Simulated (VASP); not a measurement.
Runs of VASP 6.6.1 on GaSb3. The structure is that of space group Fm-3m (No. 225), or close to it. The cells are those of the table. 

| level | cell | cutoff (eV) | gap on the mesh (eV) | pressure (GPa) |
| --- | --- | --- | --- | --- |
| r2SCAN | a = 5.205 Å, angles 60.0°, 4 atoms | 550 | none | 0.6 |
| PBEsol | a = 5.303, b = 5.303, c = 5.224 Å, angles 60.5, 60.5, 59.0°, 4 atoms | 500 | none | -3.4 |
| r2SCAN | a = 5.168 Å, angles 60.0°, 4 atoms | 550 | none | 1.8 |
| r2SCAN | a = 5.379 Å, angles 60.0°, 4 atoms | 550 | none | (b) |
| r2SCAN | a = 5.276 Å, angles 60.0°, 4 atoms | 550 | none | (a) |

Alike in all rows: task single point; potentials or basis VASP PAW PBE potentials, release 64 (Sb, Ga_d); no spin polarisation; k mesh 6 × 6 × 6; smearing fermi-dirac 0.05 eV.

Q: Fill in the values left out.

A: (a) -1.5; (b) -4.0.

Caveats: the PAW data sets were made with another functional, which shifts forces and pressure a little; spin-orbit coupling is left out, which moves the levels of the heavy elements; the cell stands under tension (at least some runs).

A k mesh can miss the band edges, and the runs leave out spin-orbit coupling on Ga, Sb.

A gap of «none» marks levels without a gap at the run's occupations.

Wall time of the runs with 4 atoms in the input: PBEsol single point, 50 s on one MPI rank of Intel Xeon 8259CL; r2SCAN single point (4 runs), 2.3 to 3.1 min each on one MPI rank of Intel Xeon 8481C. Launch command: `mpirun -np 1 vasp_std > vasp.out`. Each time covers all that its run computed. The hosts were shared with other jobs, which can slow a run.
